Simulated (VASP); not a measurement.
# Mn: electric field gradients with PBE

Crystal: Mn.

```
Mn
1.0
     0.00000    2.47574    2.47574
     2.47574    0.00000    2.47574
     2.47574    2.47574    0.00000
Mn
2
Direct
  0.00000 0.00000 0.00000
  0.25000 0.25000 0.25000
```

```yaml
Program: VASP 6.6.1
Task: electric field gradients
Functional: PBE
Potentials_or_basis: VASP PAW PBE potentials, release 64 (Mn_pv)
Cutoff: 520 eV
k_mesh: 13 × 13 × 13
Occupations: fermi-dirac, width 0.05 eV
Spin: collinear spin, ferromagnetic start
Starting_moments: "[4.0, 4.0] μB"
Dipole_correction: no
Further_INCAR_settings: ALGO = Normal; EDIFF = 1e-08; NBANDS = 24
```

| Property | Result |
| --- | --- |
| Pressure | 0.5 GPa |
| Band gap on the k mesh | zero (filled and empty bands overlap) |
| Net moment | 0.00 μB per cell |
| Valence electrons inside the program's atomic spheres | Mn 12.05 |

Levels at points of the mesh, in eV from the Fermi level:
Spin up:
| k point | band 10 | band 11 | band 12 | band 13 | band 14 | band 15 | band 16 | band 17 |
| --- | --- | --- | --- | --- | --- | --- | --- | --- |
| (0.00, 0.00, 0.00) | -1.69 | -1.69 | -1.69 | 0.44 | 0.44 | 0.44 | 2.26 | 2.26 |
Spin down:
| k point | band 9 | band 10 | band 11 | band 12 | band 13 | band 14 | band 15 | band 16 | band 17 | band 18 |
| --- | --- | --- | --- | --- | --- | --- | --- | --- | --- | --- |
| (0.00, 0.00, 0.00) | -2.09 | -1.69 | -1.69 | -1.69 | 0.44 | 0.44 | 0.44 | 2.26 | 2.26 | 14.51 |

It took 2.5 min on 1 thread of Intel(R) Xeon(R) Platinum 8259CL CPU @ 2.50GHz (Skylake/Cascade Lake), on a shared host, peak memory 0.23 GiB.

Caveat: the starting moments collapsed, and a magnetic state may lie lower; without QUAD_EFG the Cq values of the log hold for a quadrupole moment of 1 mb, not for the nuclei.
